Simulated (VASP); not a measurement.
# Al in VASP: single point with PBEsol+D3(BJ)

Aim: the single point of Al with PBEsol+D3(BJ).

Everything below comes from runs of VASP 6.6.1. Logs are shortened: lines on timing, memory, paths and dates and some standing lists are left out, and cuts for length are marked.

## (1) The cell of the first run

The cell holds a slab with vacuum, 12 atoms: a = 5.399 Å, b = 5.399 Å, c = 24.595 Å, α = 90.00°, β = 90.00°, γ = 120.00°.

## (2) Single point, PBEsol+D3(BJ)

File INCAR:

```
PREC = Accurate ; ENCUT = 400
EDIFF = 1E-6 ; ISMEAR = 1
SIGMA = 0.1 ; LREAL = F
LASPH = T ; NELM = 120
ALGO = Normal ; ISIF = 2
LWAVE = F ; LCHARG = F
LDIPOL = T ; IDIPOL = 3
DIPOL = 0.5 0.5 0.381 ; GGA = PS
IVDW = 12 ; NBANDS = 30
GGA_COMPAT = F ; NELMDL = -8
```

File KPOINTS:

```
Automatic mesh
0
Gamma
  9 9 1
```

File POSCAR:

```
Al
1.0
    0.0000000284      5.3986024703      0.0000000000
   -4.6753268984     -2.6993012106      0.0000000000
    0.0000000000      0.0000000000     24.5947325440
Al
12
Direct
    0.0000000000      0.0000000000      0.2846137882
    0.0000000000      0.5000000000      0.2846137882
    0.5000000000      1.0000000000      0.2846137882
    0.5000000000      0.5000000000      0.2846137882
    0.3333333333      0.1666666667      0.3805515989
    0.3319462872      0.6664694418      0.3805176031
    0.8345231545      0.1680537128      0.3805176031
    0.8335305582      0.6654768455      0.3805176031
    0.6667556589      0.3363352221      0.4773271815
    0.6666666667      0.8333333333      0.4734875361
    0.1636647779      0.3304204369      0.4773271815
    0.1695795631      0.8332443411      0.4773271815
```

Potentials or basis: VASP PAW PBE potentials, release 64 (Al).

Command:

```sh
$ cat potpaw_PBE.64/Al/POTCAR > POTCAR
$ mpirun -np 1 vasp_std > vasp.out
```

OUTCAR:

```text
PREC = Accurate
   ENCUT = 400
   EDIFF = 1E-6
   ISMEAR = 1
   LREAL = F
   LASPH = T
   NELM = 120
   ISIF = 2
   GGA = PS
   IVDW = 12
   NELMDL = -8
 IVDW          = 12

 ion  position               nearest neighbor table
   1  0.000  0.000  0.285-   4 2.70   4 2.70   3 2.70   3 2.70   2 2.70   2 2.70   7 2.83   5 2.83
                             8 2.83
   2  0.000  0.500  0.285-   3 2.70   3 2.70   4 2.70   4 2.70   1 2.70   1 2.70   6 2.82   7 2.82
                             8 2.82
   3  0.500  0.000  0.285-   2 2.70   2 2.70   1 2.70   1 2.70   4 2.70   4 2.70   6 2.83   5 2.83
                             7 2.83
   4  0.500  0.500  0.285-   1 2.70   1 2.70   2 2.70   2 2.70   3 2.70   3 2.70   8 2.83   5 2.83
                             6 2.83
   5  0.333  0.167  0.381-   8 2.70   7 2.70   6 2.70   8 2.70   7 2.70   6 2.70   1 2.83   4 2.83
                             3 2.83   9 2.85  12 2.85  11 2.85
   6  0.332  0.666  0.381-   7 2.69   8 2.69   5 2.70   5 2.70   7 2.71   8 2.71  10 2.77   2 2.82
                             3 2.83   4 2.83  12 2.84  11 2.85
   7  0.835  0.168  0.381-   6 2.69   8 2.69   5 2.70   5 2.70   6 2.71   8 2.71  10 2.77   2 2.82
                             1 2.83   3 2.83  11 2.84   9 2.85
   8  0.834  0.665  0.381-   6 2.69   7 2.69   5 2.70   5 2.70   6 2.71   7 2.71  10 2.77   2 2.82
                             4 2.83   1 2.83   9 2.84  12 2.85
   9  0.667  0.336  0.477-  10 2.68  12 2.70  11 2.70  12 2.70  11 2.70  10 2.72   8 2.84   5 2.85
                             7 2.85
  10  0.667  0.833  0.473-   9 2.68  11 2.68  12 2.68  12 2.72  11 2.72   9 2.72   8 2.77   6 2.77
                             7 2.77
  11  0.164  0.330  0.477-  10 2.68   9 2.70  12 2.70   9 2.70  12 2.70  10 2.72   7 2.84   5 2.85
                             6 2.85
  12  0.170  0.833  0.477-  10 2.68   9 2.70  11 2.70   9 2.70  11 2.70  10 2.72   6 2.84   5 2.85
                             8 2.85

  LATTYP: Found a hexagonal cell.
 ALAT       =     5.3986024703
 C/A-ratio  =     4.5557591394

  Lattice vectors:

 A1 = (   0.0000000284,   5.3986024703,   0.0000000000)
 A2 = (  -4.6753268984,  -2.6993012106,   0.0000000000)
 A3 = (   0.0000000000,   0.0000000000,  24.5947325440)

Analysis of symmetry for initial positions (statically):
=====================================================================
 Subroutine PRICEL returns:
 Original cell was already a primitive cell.

 Routine SETGRP: Setting up the symmetry group for a
 hexagonal supercell.

 Subroutine GETGRP returns: Found  3 space group operations
 (whereof  1 operations were pure point group operations)
 out of a pool of 24 trial point group operations.

The static configuration has the point symmetry C_1 .
 The point group associated with its full space group is C_3 .

Analysis of symmetry for dynamics (positions and initial velocities):
=====================================================================
 Subroutine PRICEL returns:
 Original cell was already a primitive cell.

 Routine SETGRP: Setting up the symmetry group for a
 hexagonal supercell.

 Subroutine GETGRP returns: Found  3 space group operations
 (whereof  1 operations were pure point group operations)
 out of a pool of 24 trial point group operations.

The dynamic configuration has the point symmetry C_1 .
 The point group associated with its full space group is C_3 .

 Subroutine INISYM returns: Found  3 space group operations
 (whereof  1 operations are pure point group operations),
 and found     1 'primitive' translations

----------------------------------------------------------------------------------------

                                     Primitive cell

  volume of cell :     620.7767

  direct lattice vectors                    reciprocal lattice vectors
     0.000000028  5.398602470  0.000000000    -0.106944393  0.185233124  0.000000000
    -4.675326898 -2.699301211  0.000000000    -0.213888788  0.000000001  0.000000000
     0.000000000  0.000000000 24.594732544     0.000000000  0.000000000  0.040659113

  length of vectors
     5.398602470  5.398602470 24.594732544     0.213888788  0.213888788  0.040659113

  position of ions in fractional coordinates (direct lattice)
     0.000000000  0.000000000  0.284613788
     1.000000000  0.500000000  0.284613788
     0.500000000  1.000000000  0.284613788
     0.500000000  0.500000000  0.284613788
     0.333333333  0.166666667  0.380551599
     0.331946287  0.666469442  0.380517603
     0.834523154  0.168053713  0.380517603
     0.833530558  0.665476846  0.380517603
     0.666755659  0.336335222  0.477327182
     0.666666667  0.833333333  0.473487536
     0.163664778  0.330420437  0.477327182
     0.169579563  0.833244341  0.477327182

  ion indices of the primitive-cell ions
   primitive index   ion index
                 1           1
                 2           2
                 3           3
                 4           4
                 5           5
                 6           6
                 7           7
                 8           8
                 9           9
                10          10
                11          11
                12          12

----------------------------------------------------------------------------------------

 KPOINTS: Automatic mesh

Automatic generation of k-mesh.
 Grid dimensions read from file:
 generate k-points for:    9    9    1

 Generating k-lattice:

  Cartesian coordinates                     Fractional coordinates (reciprocal lattice)
    -0.011882710  0.020581458  0.000000000     0.111111111  0.000000000  0.000000000
    -0.023765421  0.000000000  0.000000000     0.000000000  0.111111111  0.000000000
     0.000000000  0.000000000  0.040659113     0.000000000  0.000000000  1.000000000

  Length of vectors
     0.023765421  0.023765421  0.040659113

  Shift w.r.t. Gamma in fractional coordinates (k-lattice)
     0.000000000  0.000000000  0.000000000

 Subroutine IBZKPT returns following result:
 ===========================================

 Found     15 irreducible k-points:

 Following reciprocal coordinates:
            Coordinates               Weight
  0.000000  0.000000  0.000000      1.000000
  0.111111  0.000000  0.000000      6.000000
  0.222222  0.000000  0.000000      6.000000
  0.333333  0.000000  0.000000      6.000000
  0.444444  0.000000  0.000000      6.000000
  0.111111  0.111111  0.000000      6.000000
  0.222222  0.111111  0.000000      6.000000
 -0.222222  0.333333  0.000000      6.000000
  0.333333  0.111111  0.000000      6.000000
 -0.333333  0.444444  0.000000      6.000000
  0.444444  0.111111  0.000000      6.000000
  0.222222  0.222222  0.000000      6.000000
  0.333333  0.222222  0.000000      6.000000
 -0.333333 -0.444444  0.000000      6.000000
  0.333333  0.333333  0.000000      2.000000
   k-points           NKPTS =     15   k-points in BZ     NKDIM =     15   number of bands    NBANDS=     30
   number of dos      NEDOS =    301   number of ions     NIONS =     12
   total plane-waves  NPLWV = 207360
   dimension x,y,z NGX =    36 NGY =   36 NGZ =  160
   dimension x,y,z NGXF=    72 NGYF=   72 NGZF=  320
   ions per type =              12
   NGX,Y,Z   is equivalent  to a cutoff of  11.09, 11.09, 10.82 a.u.
   NGXF,Y,Z  is equivalent  to a cutoff of  22.17, 22.17, 21.63 a.u.
 SYSTEM =  unknown system
   PREC   = accura    normal or accurate (medium, high low for compatibility)
   ISTART =      0    job   : 0-new  1-cont  2-samecut
   ICHARG =      2    charge: 1-file 2-atom 10-const
   ISPIN  =      1    spin polarized calculation?
   LNONCOLLINEAR =      F non collinear calculations
   LSORBIT =      F    spin-orbit coupling
   LASPH  =      T    aspherical Exc in radial PAW
   ENCUT  =  400.0 eV  29.40 Ry    5.42 a.u.   8.80  8.80 40.11*2*pi/ulx,y,z
   NELM   =    120;   NELMIN=  2; NELMDL= -8     # of ELM steps
   EDIFF  = 0.1E-05   stopping-criterion for ELM
   LREAL  =      F    real-space projection
   EDIFFG = 0.1E-04   stopping-criterion for IOM
   NSW    =      0    number of steps for IOM
   IBRION =     -1    ionic relax: 0-MD 1-quasi-New 2-CG
   NFREE  =      0    steps in history (QN), initial steepest desc. (CG)
   ISIF   =      2    stress and relaxation
   ISYM   =      2    0-nonsym 1-usesym 2-fastsym
   POTIM  = 0.5000    time-step for ionic-motion
   TEBEG  =    0.0;   TEEND  =   0.0 temperature during run
   PSTRESS=    0.0 pullay stress
   NELECT =      36.0000    total number of electrons
   NUPDOWN=      -1.0000    fix difference up-down
   EMIN   =  10.00;   EMAX   =-10.00  energy-range for DOS
   EFERMI =   0.00;   METHOD = LEGACY
   ISMEAR =     1;   SIGMA  =   0.10  broadening in eV -4-tet -1-fermi 0-gaus
   EFERMI_NEDOS =   21; number of points for ismear=-14 and -15
   IALGO  =     38    algorithm
   IMIX   =      4    mixing-type and parameters
     AMIX     =   0.40;   BMIX     =  1.00
     AMIX_MAG =   1.60;   BMIX_MAG =  1.00
  volume/ion in A,a.u.               =      51.73       349.10
  Fermi-wavevector in a.u.,A,eV,Ry     =   0.633671  1.197465  5.463269  0.401539
  Thomas-Fermi vector in A             =   1.697406
   LORBIT       =      0    0 simple, 1 ext, 2 COOP (PROOUT), +10 PAW based schemes
   GGA     = PS    functional components
   LHFCALC =     F    Hartree Fock is set to
   AEXX    =    0.0000 exact exchange contribution
   IVDW    =    12    specifies the selected vdW correction
   LEPSILON=     F    determine dielectric tensor
   LRPA    =     F    only Hartree local field effects (RPA)
 non-spin polarized calculation
 Methfessel and Paxton  Order N= 1 SIGMA  =   0.10
  energy-cutoff  :      400.00
  volume of cell :      620.78
 maximum number of plane-waves:     11298
   NGX = 17   NGY = 17   NGZ = 81

 dipolmoment           0.000000      0.000000     -0.020966 electrons x Angstroem

 number of electron      36.0000000 magnetization

 dipolmoment           0.000000      0.000000      0.000275 electrons x Angstroem

 Free energy of the ion-electron system (eV)
  ---------------------------------------------------
  ext. energy  EPLUGINS =         0.00000000
  ---------------------------------------------------
  free energy    TOTEN  =       -45.61951065 eV

  energy without entropy =      -45.62211833  energy(sigma->0) =      -45.62037988

 E-fermi :  -0.1416     XC(G=0):  -3.8255

 val. band max:       -0.1882948209   @ k =   0.1111   0.1111   0.0000
 cond. band min:      -0.1237769484   @ k =   0.2222   0.0000   0.0000
 fundamental gap:      0.0645178725
 Fermi energy:        -0.1415504818

 k-point     1 :       0.0000    0.0000    0.0000
  band No.  band energies     occupation
      1     -11.4096      2.00000
      2      -9.7585      2.00000
      3      -7.1848      2.00000
      4      -4.9973      2.00000
      5      -4.9596      2.00000
      6      -4.9596      2.00000
[... 22 lines left out ...]
     29       2.4370      0.00000
     30       2.4759      0.00000

 k-point     2 :       0.1111    0.0000    0.0000
  band No.  band energies     occupation
      1     -11.3264      2.00000
      2      -9.6760      2.00000
      3      -7.1026      2.00000
      4      -6.2044      2.00000
      5      -5.5055      2.00000
      6      -5.4925      2.00000
[... 421 lines left out ...]
 k-point    15 :       0.3333    0.3333    0.0000
  band No.  band energies     occupation
      1      -9.1997      2.00000
      2      -9.1824      2.00000
      3      -9.1651      2.00000
      4      -7.5547      2.00000
      5      -7.5539      2.00000
      6      -7.5453      2.00000
[... 22 lines left out ...]
     29       3.9104      0.00000
     30       3.9416      0.00000

------------------------ aborting loop because EDIFF is reached ----------------------------------------

 vacuum level on the upper side and lower side of the slab       (xc-potential included)        -0.084        -0.089

 Edisp (eV)   -2.67207

 E8    (eV) :    -1.8540

  FORCE on cell =-STRESS in cart. coord.  units (eV):
  Direction    XX          YY          ZZ          XY          YZ          ZX
  --------------------------------------------------------------------------------------
  -------------------------------------------------------------------------------------
  Total       6.68637     6.68637     0.73565    -0.00000     0.00000     0.00000
  in kB      17.25701    17.25701     1.89866    -0.00000     0.00000     0.00000
  external pressure =       12.14 kB  Pullay stress =        0.00 kB

 VOLUME and BASIS-vectors are now :
 -----------------------------------------------------------------------------
  energy-cutoff  :      400.00
  volume of cell :      620.78
      direct lattice vectors                 reciprocal lattice vectors
     0.000000028  5.398602470  0.000000000    -0.106944393  0.185233124  0.000000000
    -4.675326898 -2.699301211  0.000000000    -0.213888788  0.000000001  0.000000000
     0.000000000  0.000000000 24.594732544     0.000000000  0.000000000  0.040659113

 POSITION                                       TOTAL-FORCE (eV/Angst)
 -----------------------------------------------------------------------------------
      0.00000      0.00000      7.00000         0.007026     -0.008725     -0.034943
     -2.33766     -1.34965      7.00000        -0.000000      0.000000     -0.039560
      0.00000      2.69930      7.00000         0.004043      0.010447     -0.034943
     -2.33766      1.34965      7.00000        -0.011069     -0.001722     -0.034943
     -0.77922      1.34965      9.35956        -0.000000      0.000000      0.055385
     -3.11596     -0.00696      9.35873         0.006208      0.031097     -0.035792
     -0.78571      4.05163      9.35873         0.023826     -0.020924     -0.035792
     -3.11132      2.70358      9.35873        -0.030034     -0.010172     -0.035792
     -1.57248      2.69168     11.73973         0.074670      0.032429     -0.012064
     -3.89611      1.34965     11.64530        -0.000000      0.000000      0.232573
     -1.54482     -0.00834     11.73973        -0.065419      0.048452     -0.012064
     -3.89569     -1.33368     11.73973        -0.009251     -0.080881     -0.012064
 -----------------------------------------------------------------------------------
    total drift:                                0.000000      0.000000     -0.000082

  FREE ENERGIE OF THE ION-ELECTRON SYSTEM (eV)
  ---------------------------------------------------
  free  energy   TOTEN  =       -48.2915791867 eV

  energy  without entropy=      -48.2941868654  energy(sigma->0) =      -48.29244841

 vacuum level on the upper side and lower side of the slab         3.728         3.723
```

It took 8.2 min on 1 thread of Intel Xeon (Emerald Rapids), shared host; peak memory 0.52 GiB.

Results:

```
Free energy                : -48.2916 eV
Largest force              : 0.233 eV/Å
Band gap on the k mesh     : zero (bands 18 and 19 overlap by 1.52 eV)
Dispersion energy per atom : -0.223 eV
```

Forces in eV/Å, atoms in the order of the input:
```
Al   0.007 -0.009 -0.035
Al   0.000  0.000 -0.040
Al   0.004  0.010 -0.035
Al  -0.011 -0.002 -0.035
Al   0.000  0.000  0.055
Al   0.006  0.031 -0.036
Al   0.024 -0.021 -0.036
Al  -0.030 -0.010 -0.036
Al   0.075  0.032 -0.012
Al   0.000  0.000  0.233
Al  -0.065  0.048 -0.012
Al  -0.009 -0.081 -0.012
```

Levels at points of the mesh, in eV from the Fermi level:
```tsv
k point	band 15	band 16	band 17	band 18	band 19	band 20	band 21	band 22
(0.00, 0.00, 0.00)	-2.75	-2.75	-0.52	-0.51	-0.51	-0.33	-0.30	-0.30
```

Caveat: the PAW data sets were made with another functional, which shifts forces and pressure a little.

The gap in the log of VASP goes by the Fermi energy; the results here count the filled bands.